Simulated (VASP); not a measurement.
# TiO2 (P4_2/mnm) in VASP: a series of runs

TiO2 is run at these levels: HSE06; tasks: single point.

All numbers are computed with VASP 6.6.1; they aren't measurements. Logs are shortened: lines on timing, memory, paths and dates and some standing lists are left out, and cuts for length are marked.

### Step 1. The cell of the first run

It takes space group P4_2/mnm (No. 136, tetragonal). Conventional cell: a = 4.597 Å, b = 4.597 Å, c = 3.013 Å, α = 90.00°, β = 90.00°, γ = 90.00°. Within 2.6 Å of Ti (site symmetry mmm) lie 6 O at 1.97 to 1.98 Å. O (site symmetry m2m) has 3 Ti at 1.97 to 1.98 Å and 1 O at 2.53 Å within 2.6 Å.

### Step 2. Single point, HSE06 (uniaxial z strain +2.0%)

The input, POSCAR:

```
TiO2
1.0
    4.5968534940      0.0000000000      0.0000000000
    0.0000000000      4.5968534940      0.0000000000
    0.0000000000      0.0000000000      3.0125610919
Ti O
2 4
Direct
    0.0000000000      0.0000000000      0.0000000000
    0.5000000000      0.5000000000      0.5000000000
    0.3052929150      0.3052929150      0.0000000000
    0.1947070850      0.8052929150      0.5000000000
    0.8052929150      0.1947070850      0.5000000000
    0.6947070850      0.6947070850      0.0000000000
```

The input, INCAR.step1:

```
SYSTEM = TiO2
  PREC = Accurate
  ENCUT = 520
  EDIFF = 1E-5
  ISMEAR = 0
  SIGMA = 0.01
  LREAL = .False.
  LASPH = .True.
  NELM = 60
  ALGO = Normal
  ISIF = 2
  LWAVE = .True.
  LCHARG = .False.
  GGA = PE
  NBANDS = 33
  KPAR = 4
```

The input, INCAR.step2:

```
SYSTEM = TiO2
  PREC = Accurate
  ENCUT = 520
  EDIFF = 1E-6
  ISMEAR = 0
  SIGMA = 0.01
  LREAL = .False.
  LASPH = .True.
  NELM = 60
  ALGO = Normal
  ISIF = 2
  LWAVE = .False.
  LCHARG = .False.
  GGA = PE
  LHFCALC = .True.
  HFSCREEN = 0.2079
  PRECFOCK = Fast
  ISTART = 1
  NBANDS = 33
  KPAR = 4
```

The input, KPOINTS:

```
regular mesh
0
Gamma
  4 4 6
  0 0 0
```

Potentials or basis: VASP PAW PBE potentials, release 64 (Ti_sv, O).

Run with:

```sh
$ cat potpaw_PBE.64/Ti_sv/POTCAR potpaw_PBE.64/O/POTCAR > POTCAR
$ cp INCAR.step1 INCAR
$ mpirun -np 4 vasp_std > vasp.out
$ cp INCAR.step2 INCAR
$ mpirun -np 4 vasp_std > vasp.out
```

OUTCAR:

```text
SYSTEM = TiO2
   PREC = Accurate
   ENCUT = 520
   EDIFF = 1E-6
   ISMEAR = 0
   LREAL = .False.
   LASPH = .True.
   NELM = 60
   ISIF = 2
   GGA = PE
   LHFCALC = .True.
   HFSCREEN = 0.2079
   PRECFOCK = Fast
   ISTART = 1

 ion  position               nearest neighbor table
   1  0.000  0.000  0.000-   4 1.97   5 1.97   4 1.97   5 1.97   3 1.98   6 1.98
   2  0.500  0.500  0.500-   3 1.97   6 1.97   3 1.97   6 1.97   5 1.98   4 1.98
   3  0.305  0.305  0.000-   2 1.97   2 1.97   1 1.98
   4  0.195  0.805  0.500-   1 1.97   1 1.97   2 1.98
   5  0.805  0.195  0.500-   1 1.97   1 1.97   2 1.98
   6  0.695  0.695  0.000-   2 1.97   2 1.97   1 1.98

  LATTYP: Found a simple tetragonal cell.
 ALAT       =     4.5968534940
 C/A-ratio  =     0.6553528617

  Lattice vectors:

 A1 = (   4.5968534940,   0.0000000000,   0.0000000000)
 A2 = (   0.0000000000,   4.5968534940,   0.0000000000)
 A3 = (   0.0000000000,   0.0000000000,   3.0125610919)

Analysis of symmetry for initial positions (statically):
=====================================================================
 Subroutine PRICEL returns:
 Original cell was already a primitive cell.

 Routine SETGRP: Setting up the symmetry group for a
 simple tetragonal supercell.

 Subroutine GETGRP returns: Found 16 space group operations
 (whereof  8 operations were pure point group operations)
 out of a pool of 16 trial point group operations.

The static configuration has the point symmetry D_2h.
 The point group associated with its full space group is D_4h.

Analysis of symmetry for dynamics (positions and initial velocities):
=====================================================================
 Subroutine PRICEL returns:
 Original cell was already a primitive cell.

 Routine SETGRP: Setting up the symmetry group for a
 simple tetragonal supercell.

 Subroutine GETGRP returns: Found 16 space group operations
 (whereof  8 operations were pure point group operations)
 out of a pool of 16 trial point group operations.

The dynamic configuration has the point symmetry D_2h.
 The point group associated with its full space group is D_4h.

 Subroutine INISYM returns: Found 16 space group operations
 (whereof  8 operations are pure point group operations),
 and found     1 'primitive' translations

----------------------------------------------------------------------------------------

                                     Primitive cell

  volume of cell :      63.6586

  direct lattice vectors                    reciprocal lattice vectors
     4.596853494  0.000000000  0.000000000     0.217540107  0.000000000  0.000000000
     0.000000000  4.596853494  0.000000000     0.000000000  0.217540107  0.000000000
     0.000000000  0.000000000  3.012561092     0.000000000  0.000000000  0.331943476

  length of vectors
     4.596853494  4.596853494  3.012561092     0.217540107  0.217540107  0.331943476

  position of ions in fractional coordinates (direct lattice)
     0.000000000  0.000000000  0.000000000
     0.500000000  0.500000000  0.500000000
     0.305292915  0.305292915  0.000000000
     0.194707085  0.805292915  0.500000000
     0.805292915  0.194707085  0.500000000
     0.694707085  0.694707085  0.000000000

  ion indices of the primitive-cell ions
   primitive index   ion index
                 1           1
                 2           2
                 3           3
                 4           4
                 5           5
                 6           6

----------------------------------------------------------------------------------------

 KPOINTS: regular mesh

Automatic generation of k-mesh.
 Grid dimensions read from file:
 generate k-points for:    4    4    6

 Generating k-lattice:

  Cartesian coordinates                     Fractional coordinates (reciprocal lattice)
     0.054385027  0.000000000  0.000000000     0.250000000  0.000000000  0.000000000
     0.000000000  0.054385027  0.000000000     0.000000000  0.250000000  0.000000000
     0.000000000  0.000000000  0.055323913     0.000000000  0.000000000  0.166666667

  Length of vectors
     0.054385027  0.054385027  0.055323913

  Shift w.r.t. Gamma in fractional coordinates (k-lattice)
     0.000000000  0.000000000  0.000000000

 Subroutine IBZKPT returns following result:
 ===========================================

 Found     24 irreducible k-points:

 Following reciprocal coordinates:
            Coordinates               Weight
  0.000000  0.000000  0.000000      1.000000
  0.250000  0.000000  0.000000      4.000000
  0.500000  0.000000  0.000000      2.000000
  0.250000  0.250000  0.000000      4.000000
  0.500000  0.250000  0.000000      4.000000
  0.500000  0.500000  0.000000      1.000000
[... 16 lines left out ...]
  0.500000  0.250000  0.500000      4.000000
  0.500000  0.500000  0.500000      1.000000
   k-points           NKPTS =     24   k-points in BZ     NKDIM =     96   number of bands    NBANDS=     33
   number of dos      NEDOS =    301   number of ions     NIONS =      6
   total plane-waves  NPLWV =  31104
   dimension x,y,z NGX =    36 NGY =   36 NGZ =   24
   dimension x,y,z NGXF=    72 NGYF=   72 NGZF=   48
   ions per type =               2   4
   NGX,Y,Z   is equivalent  to a cutoff of  13.02, 13.02, 13.24 a.u.
   NGXF,Y,Z  is equivalent  to a cutoff of  26.04, 26.04, 26.49 a.u.
 SYSTEM =  TiO2
   PREC   = accura    normal or accurate (medium, high low for compatibility)
   ISTART =      1    job   : 0-new  1-cont  2-samecut
   ICHARG =      0    charge: 1-file 2-atom 10-const
   ISPIN  =      1    spin polarized calculation?
   LNONCOLLINEAR =      F non collinear calculations
   LSORBIT =      F    spin-orbit coupling
   LASPH  =      T    aspherical Exc in radial PAW
   ENCUT  =  520.0 eV  38.22 Ry    6.18 a.u.   8.55  8.55  5.60*2*pi/ulx,y,z
   NELM   =     60;   NELMIN=  2; NELMDL=  0     # of ELM steps
   EDIFF  = 0.1E-05   stopping-criterion for ELM
   LREAL  =      F    real-space projection
   EDIFFG = 0.1E-04   stopping-criterion for IOM
   NSW    =      0    number of steps for IOM
   IBRION =     -1    ionic relax: 0-MD 1-quasi-New 2-CG
   NFREE  =      0    steps in history (QN), initial steepest desc. (CG)
   ISIF   =      2    stress and relaxation
   ISYM   =      3    0-nonsym 1-usesym 2-fastsym
   POTIM  = 0.5000    time-step for ionic-motion
   TEBEG  =    0.0;   TEEND  =   0.0 temperature during run
   PSTRESS=    0.0 pullay stress
   NELECT =      48.0000    total number of electrons
   NUPDOWN=      -1.0000    fix difference up-down
   EMIN   =  10.00;   EMAX   =-10.00  energy-range for DOS
   EFERMI =   0.00;   METHOD = LEGACY
   ISMEAR =     0;   SIGMA  =   0.01  broadening in eV -4-tet -1-fermi 0-gaus
   EFERMI_NEDOS =   21; number of points for ismear=-14 and -15
   IALGO  =     38    algorithm
   IMIX   =      1    mixing-type and parameters
     AMIX     =   0.40;   BMIX     =  1.00
     AMIX_MAG =   1.60;   BMIX_MAG =  1.00
  volume/ion in A,a.u.               =      10.61        71.60
  Fermi-wavevector in a.u.,A,eV,Ry     =   1.490057  2.815799 30.208601  2.220270
  Thomas-Fermi vector in A             =   2.602887
   LORBIT       =      0    0 simple, 1 ext, 2 COOP (PROOUT), +10 PAW based schemes
   GGA     = PE    functional components
   LHFCALC =     T    Hartree Fock is set to
   PRECFOCK=fast      Normal, Fast or Accurate (Low or Medium for compatibility)
   ENCUT4O =  -1.0   cutoff for four orbital integrals eV
   NKREDX  =     1    reduce k-point grid by
   NKREDY  =     1    reduce k-point grid by
   NKREDZ  =     1    reduce k-point grid by
   AEXX    =    0.2500 exact exchange contribution
   HFSCREEN=    0.2079 screening length (either q_TF or 0.3 A-1)
   HFSCREENC=   0.2079 screening length for correlation (either q_TF or 0.3 A-1)
   ENCUTFOCK=  -1.0 apply spherical cutoff to Coloumb kernel
   IVDW    =     0    specifies the selected vdW correction
   LEPSILON=     F    determine dielectric tensor
   LRPA    =     F    only Hartree local field effects (RPA)
 non-spin polarized calculation
 Gauss-broadening in eV      SIGMA  =   0.01
  energy-cutoff  :      520.00
  volume of cell :       63.66
 maximum number of plane-waves:      1736
 NGX is ok and might be reduce to    36

 number of electron      48.0000035 magnetization

 Free energy of the ion-electron system (eV)
  ---------------------------------------------------
  ext. energy  EPLUGINS =         0.00000000
  ---------------------------------------------------
  free energy    TOTEN  =       -66.20349832 eV

  energy without entropy =      -66.20349832  energy(sigma->0) =      -66.20349832

 E-fermi :   3.8799     XC(G=0):  -9.2931

 val. band max:        3.7521192023   @ k =   0.0000   0.0000   0.0000
 cond. band min:       7.0463033535   @ k =   0.0000   0.0000   0.0000
 fundamental gap:      3.2941841512
 Fermi energy:         3.8799099501

 k-point     1 :       0.0000    0.0000    0.0000
  band No.  band energies     occupation
      1     -57.6737      2.00000
      2     -57.6569      2.00000
      3     -32.3014      2.00000
      4     -32.3014      2.00000
      5     -32.1376      2.00000
      6     -32.1376      2.00000
[... 25 lines left out ...]
     32      11.8041      0.00000
     33      11.8041      0.00000

 k-point     2 :       0.2500    0.0000    0.0000
  band No.  band energies     occupation
      1     -57.6713      2.00000
      2     -57.6594      2.00000
      3     -32.2818      2.00000
      4     -32.2804      2.00000
      5     -32.1604      2.00000
      6     -32.1590      2.00000
[... 25 lines left out ...]
     32      11.5669      0.00000
     33      11.6131      0.00000
[... 754 lines left out ...]
     32      10.2131      0.00000
     33      11.9094      0.00000

 k-point    24 :       0.5000    0.5000    0.5000
  band No.  band energies     occupation
      1     -57.6318      2.00000
      2     -57.6318      2.00000
      3     -32.4861      2.00000
      4     -32.4861      2.00000
      5     -32.1640      2.00000
      6     -32.1640      2.00000
[... 25 lines left out ...]
     32      10.9347      0.00000
     33      11.0699      0.00000

------------------------ aborting loop because EDIFF is reached ----------------------------------------

  FORCE on cell =-STRESS in cart. coord.  units (eV):
  Direction    XX          YY          ZZ          XY          YZ          ZX
  --------------------------------------------------------------------------------------
  -------------------------------------------------------------------------------------
  Total       -2.0667690     -2.0667690     -4.8268425      0.0000000      0.0000000      0.0000000
  in kB      -52.0170030    -52.0170030   -121.4832843      0.0000000      0.0000000      0.0000000
  external PRESSURE =     -75.1724301 kB  Pullay stress =       0.0000000 kB

 VOLUME and BASIS-vectors are now :
 -----------------------------------------------------------------------------
  energy-cutoff  :      520.00
  volume of cell :       63.66
      direct lattice vectors                 reciprocal lattice vectors
     4.596853494  0.000000000  0.000000000     0.217540107  0.000000000  0.000000000
     0.000000000  4.596853494  0.000000000     0.000000000  0.217540107  0.000000000
     0.000000000  0.000000000  3.012561092     0.000000000  0.000000000  0.331943476

 POSITION                                       TOTAL-FORCE (eV/Angst)
 -----------------------------------------------------------------------------------
      0.00000      0.00000      0.00000         0.000000      0.000000      0.000000
      2.29843      2.29843      1.50628         0.000000      0.000000      0.000000
      1.40339      1.40339      0.00000         0.072929      0.072929      0.000000
      0.89504      3.70181      1.50628        -0.072929      0.072929      0.000000
      3.70181      0.89504      1.50628         0.072929     -0.072929     -0.000000
      3.19347      3.19347      0.00000        -0.072929     -0.072929     -0.000000
 -----------------------------------------------------------------------------------
    total drift:                                0.000000     -0.000001     -0.000002

  FREE ENERGIE OF THE ION-ELECTRON SYSTEM (eV)
  ---------------------------------------------------
  free  energy   TOTEN  =       -66.2034983241 eV

  energy  without entropy=      -66.2034983241  energy(sigma->0) =      -66.20349832
```

It took 21 min on 4 MPI ranks of Intel Xeon 6975P-C (Granite Rapids), shared host; peak memory 0.31 GiB.

What came out:

| Property | Result |
| --- | --- |
| Free energy | -66.2035 eV |
| Pressure | -7.5 GPa |
| Largest force | 0.103 eV/Å |
| Band gap on the k mesh | 3.29 eV |

Forces in eV/Å, atoms in the order of the input:
```
Ti   0.000  0.000  0.000
Ti   0.000  0.000  0.000
O    0.073  0.073  0.000
O   -0.073  0.073  0.000
O    0.073 -0.073  0.000
O   -0.073 -0.073  0.000
```

Stress tensor (GPa, compression positive):
```
 -5.20   0.00   0.00
  0.00  -5.20   0.00
  0.00   0.00 -12.15
```

Levels at points of the mesh, in eV from the valence-band top:
```csv
k point,band 20,band 21,band 22,band 23,band 24,band 25,band 26,band 27,band 28,band 29
"(0.00, 0.00, 0.00)",-2.32,-0.82,-0.43,-0.43,0.00,3.29,3.64,3.80,3.89,3.89
"(0.50, 0.00, 0.00)",-3.25,-1.85,-1.85,-0.81,-0.81,4.01,4.01,4.47,4.47,5.03
"(0.50, 0.50, 0.00)",-2.25,-1.53,-1.53,-1.10,-1.10,3.33,3.33,3.92,3.92,5.30
"(0.00, 0.00, 0.50)",-2.89,-2.51,-2.51,-1.58,-1.58,4.42,4.42,4.59,4.59,5.20
"(0.50, 0.00, 0.50)",-2.64,-2.19,-2.19,-1.11,-1.11,3.31,3.31,4.65,4.65,5.44
"(0.50, 0.50, 0.50)",-2.86,-1.35,-1.35,-0.74,-0.74,4.02,4.02,4.67,4.67,4.73
```

Caveat: the cell differs from its parent crystal (uniaxial z strain +2.0%); the stress differs along the axes, from -12 to -5 GPa; the structure was generated, so it needn't be the stable form of TiO2; the PAW data sets were made with another functional, which shifts forces and pressure a little. A k mesh can miss the band edges.

### Step 3. Single point, HSE06 (uniaxial z strain +3.0%)

The input, POSCAR:

```
TiO2
1.0
    4.5968534940      0.0000000000      0.0000000000
    0.0000000000      4.5968534940      0.0000000000
    0.0000000000      0.0000000000      3.0420960046
Ti O
2 4
Direct
    0.0000000000      0.0000000000      0.0000000000
    0.5000000000      0.5000000000      0.5000000000
    0.3055424113      0.3055424113      0.0000000000
    0.1944575887      0.8055424113      0.5000000000
    0.8055424113      0.1944575887      0.5000000000
    0.6944575887      0.6944575887      0.0000000000
```

The input, INCAR.step1:

```
SYSTEM = TiO2
PREC = Accurate
ENCUT = 520
EDIFF = 1E-5
ISMEAR = 0
SIGMA = 0.01
LREAL = .FALSE.
LASPH = .TRUE.
NELM = 80
ALGO = Normal
ISIF = 2
LWAVE = .TRUE.
LCHARG = .FALSE.
NBANDS = 33
GGA = PE
KPAR = 4
```

The input, INCAR.step2:

```
SYSTEM = TiO2
PREC = Accurate
ENCUT = 520
EDIFF = 1E-6
ISMEAR = 0
SIGMA = 0.01
LREAL = .FALSE.
LASPH = .TRUE.
NELM = 80
ALGO = Normal
ISIF = 2
LWAVE = .FALSE.
LCHARG = .FALSE.
GGA = PE
LHFCALC = .TRUE.
HFSCREEN = 0.2079
PRECFOCK = Fast
NBANDS = 33
ISTART = 1
KPAR = 4
```

The input, KPOINTS:

```
regular mesh
0
G
  4 4 6
  0 0 0
```

Potentials or basis: VASP PAW PBE potentials, release 64 (Ti_sv, O).

Run with:

```sh
$ cat potpaw_PBE.64/Ti_sv/POTCAR potpaw_PBE.64/O/POTCAR > POTCAR
$ cp INCAR.step1 INCAR
$ mpirun -np 4 vasp_std > vasp.out
$ cp INCAR.step2 INCAR
$ mpirun -np 4 vasp_std > vasp.out
```

It took 22 min on 4 MPI ranks of Intel Xeon 6975P-C (Granite Rapids), shared host; peak memory 0.32 GiB.

The run converged. Its results:

```yaml
Free_energy: -66.1491 eV
Pressure: -10.0 GPa
Largest_force: 0.096 eV/Å
Band_gap_on_the_k_mesh: 3.26 eV
```

Forces in eV/Å, atoms in the order of the input:
```
Ti   0.000  0.000  0.000
Ti   0.000  0.000  0.000
O    0.068  0.068  0.000
O   -0.068  0.068  0.000
O    0.068 -0.068  0.000
O   -0.068 -0.068  0.000
```

Stress tensor (GPa, compression positive):
```
 -6.69   0.00   0.00
  0.00  -6.69   0.00
  0.00   0.00 -16.57
```

Levels at points of the mesh, in eV from the valence-band top:
| k point | band 21 | band 22 | band 23 | band 24 | band 25 | band 26 | band 27 | band 28 |
| --- | --- | --- | --- | --- | --- | --- | --- | --- |
| (0.00, 0.00, 0.00) | -0.84 | -0.42 | -0.42 | 0.00 | 3.26 | 3.63 | 3.73 | 3.81 |
| (0.50, 0.00, 0.00) | -1.90 | -1.90 | -0.80 | -0.80 | 3.97 | 3.97 | 4.40 | 4.40 |
| (0.50, 0.50, 0.00) | -1.58 | -1.58 | -1.08 | -1.08 | 3.31 | 3.31 | 3.84 | 3.84 |
| (0.00, 0.00, 0.50) | -2.51 | -2.51 | -1.56 | -1.56 | 4.37 | 4.37 | 4.46 | 4.46 |
| (0.50, 0.00, 0.50) | -2.17 | -2.17 | -1.09 | -1.09 | 3.27 | 3.27 | 4.52 | 4.52 |
| (0.50, 0.50, 0.50) | -1.34 | -1.34 | -0.73 | -0.73 | 3.97 | 3.97 | 4.53 | 4.53 |

Caveat: the cell differs from its parent crystal (uniaxial z strain +3.0%); the stress differs along the axes, from -17 to -7 GPa; the structure was generated, so it needn't be the stable form of TiO2; the PAW data sets were made with another functional, which shifts forces and pressure a little.
